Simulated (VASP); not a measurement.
Here is a VASP 6.6.1 calculation.

INCAR

```
PREC = Accurate ; ENCUT = 500
EDIFF = 1E-6 ; ISMEAR = 0
SIGMA = 0.05 ; LREAL = False
LASPH = True ; NELM = 120
ALGO = Normal ; ISIF = 2
LWAVE = False ; LCHARG = False
GGA = CA ; NBANDS = 31
GGA_COMPAT = False
```

The input KPOINTS:

```
regular mesh
0
Gamma
  10 14 8
```

POSCAR

```
TiAu
1.0
    4.5857683640      0.0000000000      0.0000000000
    0.0000000000      2.7936627599      0.0000000000
    0.0000000000      0.0000000000      4.9123224688
Ti Au
2 2
Direct
    0.2500000000      0.0000000000      0.8173024467
    0.7500000000      0.0000000000      0.1826975533
    0.2500000000      0.5000000000      0.3218134570
    0.7500000000      0.5000000000      0.6781865430
```

Potentials or basis: VASP PAW LDA potentials, release 64 (Ti_sv, Au).

Run with:

```console
$ cat potpaw_LDA.64/Ti_sv/POTCAR potpaw_LDA.64/Au/POTCAR > POTCAR
$ mpirun -np 1 vasp_std > vasp.out
```

(1) Estimate the pressure.

(2) Predict the band gap on the k mesh.

(3) Estimate the largest force.

Answers

(1) 0.3 GPa.

(2) zero (bands 23 and 24 overlap by 1.69 eV).

(3) 0.014 eV/Å.

Caveat: spin-orbit coupling is left out, which moves the levels of the heavy elements.

The LDA single point behind this (4 atoms in its input) took 7.1 min on one MPI rank of virtual AMD Turin. The host was shared with other jobs.
